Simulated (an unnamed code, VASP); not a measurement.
# B2Ru3 in VASP and in the unnamed code

```xyz
5
Lattice="3.8003 0.0000 0.0000 0.0000 3.8003 0.0000 0.0000 0.0000 3.7423" Properties=species:S:1:pos:R:3 pbc="T T T"
B     1.9001    1.9001    0.9471
B     1.9001    1.9001    2.7952
Ru    0.0000    0.0000    0.0000
Ru    0.0000    1.9001    0.0000
Ru    1.9001    0.0000    0.0000
```

Alike in both runs: task relaxation of cell and atoms; functional PBE; k mesh 4 × 4 × 4; occupations gaussian, width 0.1 eV; no spin polarisation.

|  | VASP | unnamed code |
| --- | --- | --- |
| version | VASP 6.6.1 | unnamed code |
| potentials or method | VASP PAW PBE potentials, release 64 (B, Ru_pv), cutoff 600 eV | scalar-relativistic, plane waves, PAW |
| valence electrons in the cell | 48 | 54 |

|  | VASP | unnamed code | unnamed code less VASP |
| --- | --- | --- | --- |
| gap on the k mesh at the Fermi level, each at its own relaxed structure (eV) | none | none | - |
| relaxed volume (Å³/atom) | 13.32 | 13.33 | +0.006 |
| relaxed length of the cell vector where the two differ most in proportion (Å) | 3.047 | 3.051 | +0.0042 |

A gap of «none» marks a metal or a gap that the smearing closes. VASP's potentials hold 48 valence electrons a cell and the unnamed code's 54, so a difference there can come from the potentials and not from the codes.

The k mesh is coarse, so the values compare programs but aren't converged. Noted on VASP's run: the volume moved by over 15 %; too few bands were computed for a metal, which touches its energy and stress.

Time and hardware:

|  | VASP | unnamed code |
| --- | --- | --- |
| wall time | not given | 65 s |
| run on | 1 core | 1 thread |
| processor | AMD EPYC 7R43 (Zen 3) | Intel Xeon at 2.5 GHz (Skylake/Cascade Lake) |
| launch command | `mpirun -np 1 vasp_std > vasp.out` | `dft run input.yaml --threads 1 --pin off --max-ram 2560MiB --backend cpu --events-out ev --progress --plain --runs-dir out` |

Each run was timed once on a shared host, so it is rough. The unnamed code's time covers its whole relaxation, of 13 steps. The unnamed code was a development build. These times show the scale of the cost.
